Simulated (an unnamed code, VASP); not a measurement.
## Ti2SnS: VASP beside the unnamed code

```
Ti Sn S
1.0
     3.15146    0.00000    0.00000
    -1.57573    2.72924    0.00000
     0.00000    0.00000   10.19285
Ti Sn S
2 1 1
Direct
  0.00000 0.00000 0.21752
  0.00000 0.00000 0.78248
  0.00000 0.00000 0.50000
  0.00000 0.00000 0.00000
```

Alike in both runs: task relaxation of cell and atoms; functional PBE; k mesh 18 × 18 × 6; occupations gaussian, width 0.1 eV; no spin polarisation.

```csv
,VASP,unnamed code
version,VASP 6.6.1,unnamed code
potentials or method,"VASP PAW PBE potentials, release 64 (Ti_sv, Sn_d, S)","scalar-relativistic, plane waves, PAW"
plane-wave cutoff (eV),500,420
valence electrons in the cell,44,44
```

|  | VASP | unnamed code | unnamed code less VASP |
| --- | --- | --- | --- |
| gap on the k mesh at the Fermi level, each at its own relaxed structure (eV) | none | none | - |
| relaxed volume (Å³/atom) | 22.15 | 22.19 | +0.039 |
| relaxed length of the cell vector where the two differ most in proportion (Å) | 3.181 | 3.184 | +0.0030 |

A gap of «none» marks a metal or a gap that the smearing closes.

The unnamed code was a development build.
